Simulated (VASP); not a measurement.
# ZnO in VASP: a series of runs

ZnO is run at these levels: PBE; tasks: single point.

Everything below comes from runs of VASP 6.6.1. Logs are shortened: lines on timing, memory, paths and dates and some standing lists are left out, and cuts for length are marked.

### 1 The cell of the first run

The typed cell holds 8 atoms: a = 3.266 Å, b = 3.274 Å, c = 10.619 Å, α = 90.05°, β = 89.94°, γ = 119.83°.

### 2 Single point, PBE

Contents of INCAR:

```
PREC = Accurate
ENCUT = 520
EDIFF = 1E-6
ISMEAR = 0
SIGMA = 0.1
LREAL = False
LASPH = True
NELM = 100
ALGO = Normal
ISIF = 2
LWAVE = False
LCHARG = False
GGA = PE
NBANDS = 46
```

Contents of KPOINTS:

```
regular mesh
0
Gamma
  6 6 2
```

Contents of POSCAR:

```
ZnO
1.0
    3.2659451112      0.0024901236      0.0017797894
   -1.6308353700      2.8392094484     -0.0013730189
    0.0057217770     -0.0019748250     10.6185231452
Zn O
4 4
Direct
    0.6654045278      0.3342272116      0.8441875738
    0.3339446817      0.6648704947      0.3441783033
    0.0000014134      0.0002244950      0.5943222877
    0.0011605931      0.0007332871      0.0943468181
    0.6667825258      0.3349986785      0.6558687751
    0.3335881185      0.6656878853      0.1558816506
    0.0006719541     -0.0004051233      0.4055866670
   -0.0015538144     -0.0003369289      0.9056279245
```

Potentials or basis: VASP PAW PBE potentials, release 64 (Zn, O).

Started as:

```
cat potpaw_PBE.64/Zn/POTCAR potpaw_PBE.64/O/POTCAR > POTCAR
mpirun -np 1 vasp_std > vasp.out
```

OUTCAR:

```text
PREC = Accurate
   ENCUT = 520
   EDIFF = 1E-6
   ISMEAR = 0
   LREAL = False
   LASPH = True
   NELM = 100
   ISIF = 2
   GGA = PE

 ion  position               nearest neighbor table
   1  0.665  0.334  0.844-   8 2.00   8 2.00   8 2.00   5 2.00
   2  0.334  0.665  0.344-   7 2.00   7 2.00   7 2.00   6 2.00
   3  0.000  0.000  0.594-   5 2.00   5 2.00   5 2.00   7 2.00
   4  0.001  0.001  0.094-   6 2.00   6 2.00   6 2.00   8 2.00
   5  0.667  0.335  0.656-   3 2.00   3 2.00   3 2.00   1 2.00
   6  0.334  0.666  0.156-   4 2.00   4 2.00   2 2.00   4 2.00
   7  0.001  1.000  0.406-   2 2.00   2 2.00   2 2.00   3 2.00
   8  0.998  1.000  0.906-   1 2.00   1 2.00   1 2.00   4 2.00

  LATTYP: Found a triclinic cell.
 ALAT       =     3.2659465455
 B/A-ratio  =     1.7327604153
 C/A-ratio  =     3.4029543154
 COS(alpha) =     0.0002030246
 COS(beta)  =     0.1483536548
 COS(gamma) =     0.8649104430

  Lattice vectors:

 A1 = (  -3.2659451112,  -0.0024901236,  -0.0017797894)
 A2 = (  -4.8967804812,   2.8367193248,  -0.0031528083)
 A3 = (  -1.6408315182,  -2.8397247470, -10.6189299157)

Analysis of symmetry for initial positions (statically):
=====================================================================
 Subroutine PRICEL returns:
 Original cell was already a primitive cell.

 Routine SETGRP: Setting up the symmetry group for a
 triclinic supercell.

 Subroutine GETGRP returns: Found  1 space group operations
 (whereof  1 operations were pure point group operations)
 out of a pool of  2 trial point group operations.

The static configuration has the point symmetry C_1 .

Analysis of symmetry for dynamics (positions and initial velocities):
=====================================================================
 Subroutine PRICEL returns:
 Original cell was already a primitive cell.

 Routine SETGRP: Setting up the symmetry group for a
 triclinic supercell.

 Subroutine GETGRP returns: Found  1 space group operations
 (whereof  1 operations were pure point group operations)
 out of a pool of  2 trial point group operations.

The dynamic configuration has the point symmetry C_1 .

 Subroutine INISYM returns: Found  1 space group operations
 (whereof  1 operations are pure point group operations),
 and found     1 'primitive' translations

----------------------------------------------------------------------------------------

                                     Primitive cell

  volume of cell :      98.5055

  direct lattice vectors                    reciprocal lattice vectors
     3.265945111  0.002490124  0.001779789     0.306056116  0.175797865 -0.000132223
    -1.630835370  2.839209448 -0.001373019    -0.000268462  0.352056547  0.000065620
     0.005721777 -0.001974825 10.618523145    -0.000051333  0.000016057  0.094175086

  length of vectors
     3.265946545  3.274253530 10.618524870     0.352952197  0.352056655  0.094175101

  position of ions in fractional coordinates (direct lattice)
     0.665404528  0.334227212  0.844187574
     0.333944682  0.664870495  0.344178303
     0.000001413  0.000224495  0.594322288
     0.001160593  0.000733287  0.094346818
     0.666782526  0.334998678  0.655868775
     0.333588119  0.665687885  0.155881651
     0.000671954  0.999594877  0.405586667
     0.998446186  0.999663071  0.905627925

  ion indices of the primitive-cell ions
   primitive index   ion index
                 1           1
                 2           2
                 3           3
                 4           4
                 5           5
                 6           6
                 7           7
                 8           8

----------------------------------------------------------------------------------------

 KPOINTS: regular mesh

Automatic generation of k-mesh.
 Grid dimensions read from file:
 generate k-points for:    6    6    2

 Generating k-lattice:

  Cartesian coordinates                     Fractional coordinates (reciprocal lattice)
     0.051009353  0.029299644 -0.000022037     0.166666667 -0.000000000 -0.000000000
    -0.000044744  0.058676091  0.000010937     0.000000000  0.166666667 -0.000000000
    -0.000025667  0.000008028  0.047087543     0.000000000 -0.000000000  0.500000000

  Length of vectors
     0.058825366  0.058676109  0.047087550

  Shift w.r.t. Gamma in fractional coordinates (k-lattice)
     0.000000000  0.000000000  0.000000000

 Subroutine IBZKPT returns following result:
 ===========================================

 Found     40 irreducible k-points:

 Following reciprocal coordinates:
            Coordinates               Weight
  0.000000  0.000000  0.000000      1.000000
  0.166667  0.000000  0.000000      2.000000
  0.333333  0.000000 -0.000000      2.000000
  0.500000 -0.000000 -0.000000      1.000000
  0.000000  0.166667 -0.000000      2.000000
  0.166667  0.166667  0.000000      2.000000
[... 16 lines left out ...]
  0.333333  0.000000  0.500000      2.000000
  0.500000 -0.000000  0.500000      1.000000
 [... further k-points ...]
   k-points           NKPTS =     40   k-points in BZ     NKDIM =     40   number of bands    NBANDS=     46
   number of dos      NEDOS =    301   number of ions     NIONS =      8
   total plane-waves  NPLWV =  46080
   dimension x,y,z NGX =    24 NGY =   24 NGZ =   80
   dimension x,y,z NGXF=    48 NGYF=   48 NGZF=  160
   ions per type =               4   4
   NGX,Y,Z   is equivalent  to a cutoff of  12.22, 12.19, 12.52 a.u.
   NGXF,Y,Z  is equivalent  to a cutoff of  24.43, 24.37, 25.05 a.u.
 SYSTEM =  unknown system
   PREC   = accura    normal or accurate (medium, high low for compatibility)
   ISTART =      0    job   : 0-new  1-cont  2-samecut
   ICHARG =      2    charge: 1-file 2-atom 10-const
   ISPIN  =      1    spin polarized calculation?
   LNONCOLLINEAR =      F non collinear calculations
   LSORBIT =      F    spin-orbit coupling
   LASPH  =      T    aspherical Exc in radial PAW
   ENCUT  =  520.0 eV  38.22 Ry    6.18 a.u.   6.07  6.09 19.74*2*pi/ulx,y,z
   NELM   =    100;   NELMIN=  2; NELMDL= -5     # of ELM steps
   EDIFF  = 0.1E-05   stopping-criterion for ELM
   LREAL  =      F    real-space projection
   EDIFFG = 0.1E-04   stopping-criterion for IOM
   NSW    =      0    number of steps for IOM
   IBRION =     -1    ionic relax: 0-MD 1-quasi-New 2-CG
   NFREE  =      0    steps in history (QN), initial steepest desc. (CG)
   ISIF   =      2    stress and relaxation
   ISYM   =      2    0-nonsym 1-usesym 2-fastsym
   POTIM  = 0.5000    time-step for ionic-motion
   TEBEG  =    0.0;   TEEND  =   0.0 temperature during run
   PSTRESS=    0.0 pullay stress
   NELECT =      72.0000    total number of electrons
   NUPDOWN=      -1.0000    fix difference up-down
   EMIN   =  10.00;   EMAX   =-10.00  energy-range for DOS
   EFERMI =   0.00;   METHOD = LEGACY
   ISMEAR =     0;   SIGMA  =   0.10  broadening in eV -4-tet -1-fermi 0-gaus
   EFERMI_NEDOS =   21; number of points for ismear=-14 and -15
   IALGO  =     38    algorithm
   IMIX   =      4    mixing-type and parameters
     AMIX     =   0.40;   BMIX     =  1.00
     AMIX_MAG =   1.60;   BMIX_MAG =  1.00
  volume/ion in A,a.u.               =      12.31        83.09
  Fermi-wavevector in a.u.,A,eV,Ry     =   1.474684  2.786748 29.588477  2.174692
  Thomas-Fermi vector in A             =   2.589425
   LORBIT       =      0    0 simple, 1 ext, 2 COOP (PROOUT), +10 PAW based schemes
   GGA     = PE    functional components
   LHFCALC =     F    Hartree Fock is set to
   AEXX    =    0.0000 exact exchange contribution
   IVDW    =     0    specifies the selected vdW correction
   LEPSILON=     F    determine dielectric tensor
   LRPA    =     F    only Hartree local field effects (RPA)
 non-spin polarized calculation
 Gauss-broadening in eV      SIGMA  =   0.10
  energy-cutoff  :      520.00
  volume of cell :       98.51
 maximum number of plane-waves:      2697
   NGX = 13   NGY = 13   NGZ = 39

 number of electron      72.0000086 magnetization

 Free energy of the ion-electron system (eV)
  ---------------------------------------------------
  ext. energy  EPLUGINS =         0.00000000
  ---------------------------------------------------
  free energy    TOTEN  =       -35.68770945 eV

  energy without entropy =      -35.68770942  energy(sigma->0) =      -35.68770944

 E-fermi :   1.2460     XC(G=0): -10.7349

 val. band max:        0.9089671317   @ k =   0.0000   0.0000   0.0000
 cond. band min:       1.5769548433   @ k =   0.0000   0.0000   0.0000
 fundamental gap:      0.6679877116
 Fermi energy:         1.2459559004

 k-point     1 :       0.0000    0.0000    0.0000
  band No.  band energies     occupation
      1     -16.9161      2.00000
      2     -16.6104      2.00000
      3     -16.5815      2.00000
      4     -16.2567      2.00000
      5      -4.8428      2.00000
      6      -4.8049      2.00000
[... 38 lines left out ...]
     45      13.7469      0.00000
     46      13.8229      0.00000

 k-point     2 :       0.1667    0.0000    0.0000
  band No.  band energies     occupation
      1     -16.7783      2.00000
      2     -16.5076      2.00000
      3     -16.4788      2.00000
      4     -16.1963      2.00000
      5      -4.9122      2.00000
      6      -4.8783      2.00000
[... 38 lines left out ...]
     45      12.3072      0.00000
     46      12.5325      0.00000

 k-point     3 :       0.3333    0.0000   -0.0000
  band No.  band energies     occupation
      1     -16.4697      2.00000
      2     -16.2947      2.00000
      3     -16.2668      2.00000
      4     -16.0935      2.00000
      5      -5.0306      2.00000
      6      -4.9693      2.00000
[... 38 lines left out ...]
     45      11.1154      0.00000
     46      12.2454      0.00000

 k-point     4 :       0.5000   -0.0000   -0.0000
  band No.  band energies     occupation
      1     -16.2746      2.00000
      2     -16.1843      2.00000
      3     -16.1597      2.00000
      4     -16.0723      2.00000
      5      -5.0493      2.00000
      6      -4.9580      2.00000
[... 920 lines left out ...]
     45      12.6208      0.00000
     46      12.6305      0.00000

 k-point    23 :       0.3333    0.0000    0.5000
  band No.  band energies     occupation
      1     -16.4150      2.00000
      2     -16.4144      2.00000
      3     -16.1479      2.00000
      4     -16.1474      2.00000
      5      -4.9893      2.00000
      6      -4.9885      2.00000
[... 38 lines left out ...]
     45      11.6053      0.00000
     46      11.6197      0.00000

 k-point    24 :       0.5000   -0.0000    0.5000
  band No.  band energies     occupation
      1     -16.2452      2.00000
      2     -16.2443      2.00000
      3     -16.1011      2.00000
      4     -16.1005      2.00000
      5      -4.9756      2.00000
      6      -4.9746      2.00000
[... 38 lines left out ...]
     45      11.4822      0.00000
     46      11.4975      0.00000

 [... further k-points ...]
[... 5 lines left out ...]
  --------------------------------------------------------------------------------------
  -------------------------------------------------------------------------------------
  Total        0.6248328      0.4157292      0.6399458     -0.0349284      0.0129238     -0.0206366
  in kB       10.1628135      6.7617747     10.4086237     -0.5681052      0.2102039     -0.3356508
  external PRESSURE =       9.1110706 kB  Pullay stress =       0.0000000 kB

 VOLUME and BASIS-vectors are now :
 -----------------------------------------------------------------------------
  energy-cutoff  :      520.00
  volume of cell :       98.51
      direct lattice vectors                 reciprocal lattice vectors
     3.265945111  0.002490124  0.001779789     0.306056116  0.175797865 -0.000132223
    -1.630835370  2.839209448 -0.001373019    -0.000268462  0.352056547  0.000065620
     0.005721777 -0.001974825 10.618523145    -0.000051333  0.000016057  0.094175086

 POSITION                                       TOTAL-FORCE (eV/Angst)
 -----------------------------------------------------------------------------------
      1.63294      0.94893      8.96475         0.003887      0.001980      0.000413
      0.00832      1.88786      3.65435        -0.001481     -0.000008      0.000611
      0.00304     -0.00054      6.31082         0.000532      0.000039      0.006791
      0.00313      0.00190      1.00182        -0.006611     -0.009780      0.006896
      1.63510      0.95150      6.96508        -0.001264      0.000333     -0.005489
      0.00475      1.89055      1.65491         0.004733      0.003359     -0.006860
     -1.62566      2.83726      4.30536        -0.002783      0.002306      0.000644
      1.63577      2.83895      9.61684         0.002988      0.001773     -0.003006
 -----------------------------------------------------------------------------------
    total drift:                               -0.000143      0.000031     -0.000324

  FREE ENERGIE OF THE ION-ELECTRON SYSTEM (eV)
  ---------------------------------------------------
  free  energy   TOTEN  =       -35.6877094507 eV

  energy  without entropy=      -35.6877094230  energy(sigma->0) =      -35.68770944
```

Wall time 3.4 min (1 thread of Intel Xeon 6975P-C, shared host); peak memory 0.28 GiB.

What came out:

* Free energy: -35.6877 eV
* Pressure: 0.9 GPa
* Largest force: 0.014 eV/Å
* Band gap on the k mesh: 0.67 eV, direct

Forces on the atoms (eV/Å):
```
Zn   0.004  0.002  0.000
Zn  -0.001  0.000  0.001
Zn   0.001  0.000  0.007
Zn  -0.007 -0.010  0.007
O   -0.001  0.000 -0.005
O    0.005  0.003 -0.007
O   -0.003  0.002  0.001
O    0.003  0.002 -0.003
```

Levels at points of the mesh, in eV from the valence-band top:
| k point | band 33 | band 34 | band 35 | band 36 | band 37 | band 38 | band 39 | band 40 |
| --- | --- | --- | --- | --- | --- | --- | --- | --- |
| (0.00, 0.00, 0.00) | -0.36 | -0.04 | -0.01 | 0.00 | 0.67 | 3.20 | 3.36 | 5.21 |
| (0.50, 0.00, 0.00) | -1.41 | -1.34 | -0.91 | -0.79 | 5.31 | 5.32 | 6.14 | 6.38 |
| (0.00, 0.50, 0.00) | -1.40 | -1.34 | -0.92 | -0.78 | 5.31 | 5.34 | 6.15 | 6.39 |
| (0.50, 0.50, 0.00) | -1.42 | -1.34 | -0.91 | -0.79 | 5.30 | 5.32 | 6.14 | 6.38 |
| (0.00, 0.00, 0.50) | -0.12 | -0.12 | -0.11 | -0.11 | 1.79 | 1.79 | 4.60 | 4.60 |
| (0.50, 0.00, 0.50) | -1.17 | -1.17 | -0.97 | -0.97 | 5.58 | 5.59 | 5.95 | 5.96 |
| (0.00, 0.50, 0.50) | -1.18 | -1.18 | -0.96 | -0.96 | 5.59 | 5.59 | 5.96 | 5.97 |
| (0.50, 0.50, 0.50) | -1.17 | -1.16 | -0.98 | -0.98 | 5.58 | 5.58 | 5.95 | 5.96 |

### 3 Single point, PBE

Contents of INCAR:

```
SYSTEM = ZnO
PREC = Accurate
ENCUT = 520
EDIFF = 1E-6
ISMEAR = 0
SIGMA = 0.02
LREAL = .FALSE.
LASPH = .TRUE.
NELM = 100
ALGO = Normal
ISIF = 2
LWAVE = .FALSE.
LCHARG = .TRUE.
GGA = PE
LELF = .TRUE.
LVHAR = .TRUE.
NBANDS = 46
```

Contents of KPOINTS:

```
regular mesh
0
G
  12 12 4
  0 0 0
```

Contents of POSCAR:

```
ZnO
1.0
    3.2718122525      0.0000000000      0.0000000000
   -1.6359061262      2.8334725271      0.0000000000
    0.0000000000      0.0000000000     10.6299963391
Zn O
4 4
Direct
    0.6666666667      0.3333333333      0.8441010606
    0.3333333333      0.6666666667      0.3441010606
    0.0000000000      0.0000000000      0.5943078470
    0.0000000000      0.0000000000      0.0943078470
    0.6666666667      0.3333333333      0.6559158559
    0.3333333333      0.6666666667      0.1559158559
    0.0000000000      0.0000000000      0.4056752366
    0.0000000000      0.0000000000      0.9056752366
```

Potentials or basis: VASP PAW PBE potentials, release 64 (Zn, O).

Started as:

```
cat potpaw_PBE.64/Zn/POTCAR potpaw_PBE.64/O/POTCAR > POTCAR
mpirun -np 1 vasp_std > vasp.out
```

Run time: 4.2 min. Hardware: 1 thread of Intel Xeon 6975P-C, shared host; peak memory 0.33 GiB.

The run converged. Its results:

* Free energy: -35.6936 eV
* Pressure: 0.9 GPa
* Band gap on the k mesh: 0.67 eV, direct

Levels at points of the mesh, in eV from the valence-band top:
```tsv
k point	band 32	band 33	band 34	band 35	band 36	band 37	band 38	band 39	band 40	band 41
(0.00, 0.00, 0.00)	-0.36	-0.36	-0.04	0.00	0.00	0.67	3.21	3.36	5.22	7.94
(0.50, 0.00, 0.00)	-1.43	-1.41	-1.34	-0.91	-0.78	5.31	5.33	6.15	6.39	7.72
(0.00, 0.00, 0.50)	-0.64	-0.11	-0.11	-0.11	-0.11	1.79	1.79	4.61	4.61	8.53
(0.50, 0.00, 0.50)	-1.91	-1.17	-1.17	-0.96	-0.96	5.59	5.59	5.96	5.96	7.89
```
